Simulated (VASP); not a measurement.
Sb: electric field gradients with LDA

Crystal: Sb.

```
Sb
1.0
     2.15420    1.24373    3.75800
    -2.15420    1.24373    3.75800
     0.00000   -2.48746    3.75800
Sb
2
Direct
  0.23468 0.23468 0.23468
  0.76532 0.76532 0.76532
```

```yaml
Program: VASP 6.6.1
Task: electric field gradients
Functional: LDA
Potentials_or_basis: VASP PAW LDA potentials, release 64 (Sb)
Cutoff: 400 eV
k_mesh: 9 × 9 × 9
Occupations: fermi-dirac, width 0.05 eV
Spin: no spin polarisation
Dipole_correction: no
Further_INCAR_settings: ALGO = Normal; EDIFF = 1e-08; NBANDS = 12
```

- Pressure: -1.3 GPa
- Largest force: 0.032 eV/Å
- Largest electric field gradient by atom: Sb -38.2 V/Å²

Forces in eV/Å, atoms in the order of the input:
```
Sb   0.000  0.000 -0.032
Sb   0.000  0.000  0.032
```

Stress tensor (GPa, compression positive):
```
-1.04  0.00  0.00
 0.00 -1.04  0.00
 0.00  0.00 -1.68
```

Levels at points of the mesh, in eV from the Fermi level:
```csv
k point,band 1,band 2,band 3,band 4,band 5,band 6,band 7,band 8,band 9,band 10
"(0.00, 0.00, 0.00)",-12.68,-4.87,-2.06,-1.73,-1.73,2.19,2.73,2.73,5.09,5.09
```

Electric field gradients, principal values (V/Å²):
```
atom   least  middle  greatest (by size)
1 Sb  19.120  19.120             -38.239
2 Sb  19.120  19.120             -38.239
```

It took 30 s on 1 thread of Intel(R) Xeon(R) Processor (Emerald Rapids) (shared host), peak memory 0.17 GiB.

Caveat: without QUAD_EFG the Cq values of the log hold for a quadrupole moment of 1 mb, not for the nuclei; spin-orbit coupling is left out, which moves the levels of the heavy elements.
